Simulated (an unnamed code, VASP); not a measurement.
## Au in VASP and in the unnamed code

The input INCAR:

```
SYSTEM = Au
PREC     = Accurate       ! precision mode
ENCUT    = 520            ! plane-wave cutoff, eV
EDIFF    = 1E-6           ! SCF threshold, eV
ISMEAR   = -1             ! smearing method
SIGMA    = 0.05           ! smearing width, eV
LREAL    = .False.        ! projectors in reciprocal space
LASPH    = .True.         ! aspherical terms in the spheres
NELM     = 150            ! most SCF steps
ALGO     = Normal         ! electronic algorithm
ISIF     = 2              ! what is computed and relaxed
LWAVE    = .False.        ! write WAVECAR
LCHARG   = .True.         ! write CHGCAR
LNONCOLLINEAR= .True.         ! non-collinear magnetism
MAGMOM   = 0 0 0 0 0 0 0 0 0 ! initial moments
LORBIT   = 11             ! projections on sites
LSORBIT  = .True.         ! spin-orbit coupling
GGA_COMPAT= .False.      
LORBMOM  = .True.       
LMAXMIX  = 4              ! l up to which the mixer works
LDIPOL   = .True.       
IDIPOL   = 3            
DIPOL    = 0.5 0.5 0.500
GGA      = PE             ! functional
LVHAR    = .True.       
LVACPOTAV= .True.       
NBANDS   = 46             ! bands
```

Contents of KPOINTS:

```
Automatic mesh
0
Gamma
  13 13 1
  0 0 0
```

POSCAR

```
Au
1.0
    2.9400990585      0.0000000000      0.0000000000
   -1.4700495293      2.5462004743      0.0000000000
    0.0000000000      0.0000000000     20.8012000000
Au
3
Direct
    0.1666666667      0.3333333333      0.3839520320
    0.5000000000      1.0000000000      0.4999999220
    0.8333333333      0.6666666667      0.6160480458
```

Input for the unnamed code:

```yaml
crystal:
  lattice:
    - [2.9400990585, 0.0, 0.0]
    - [-1.4700495293, 2.5462004743, 0.0]
    - [0.0, 0.0, 20.8012]
  atoms:
    - { symbol: Au, position: [0.1666666667, 0.3333333333, 0.383952032] }
    - { symbol: Au, position: [0.5, 1.0, 0.499999922] }
    - { symbol: Au, position: [0.8333333333, 0.6666666667, 0.6160480458] }
kpoints:
  mp_grid: { grid: [13, 13, 1] }
scf:
  occupations: { method: fermi_dirac, width: 0.05 }
hamiltonian:
  xc: pbe
  pseudopotentials: { kind: all_electron, lapw: { basis_error: 0.001 } }
output:
  forces: true
  stress: true
  eigenvalues: true
efield:
  axis: 3
  amplitude: 0
  dipole_correction: true
magnetization:
  noncollinear: true
  spin_orbit: true
```

Alike in both runs: task single point; functional PBE; k mesh 13 × 13 × 1; occupations fermi-dirac, width 0.05 eV; non-collinear spin, spin-orbit coupling.

|  | VASP | unnamed code |
| --- | --- | --- |
| version | VASP 6.6.1 | unnamed code |
| potentials or method | VASP PAW PBE potentials, release 64 (Au), cutoff 520 eV | all-electron LAPW |

The unnamed code gave:

- rms of the force components (eV/Å): 0.033

Q: Which values does VASP return?

A: rms of the force components (eV/Å): 0.030.

Atom by atom the forces differ by 0.004 eV/Å (rms over components). The unnamed code ran all-electron here, and VASP with PAW potentials.

Time and hardware:

|  | VASP | unnamed code |
| --- | --- | --- |
| wall time | not given | 262 s |
| run on | 1 core | 1 thread |
| processor | Intel Xeon 8481C | Intel Xeon 6975P-C (Granite Rapids) |
| launch command | `mpirun -np 1 vasp_ncl > vasp.out` | `dft run input.yaml --threads 1 --pin off --max-ram 3584MiB --backend cpu --events-out ev --progress --plain --runs-dir out` |

Each run was timed once on a shared host, so it is rough. A run may also have computed things that aren't shown. The unnamed code was a development build. These times show the scale of the cost.
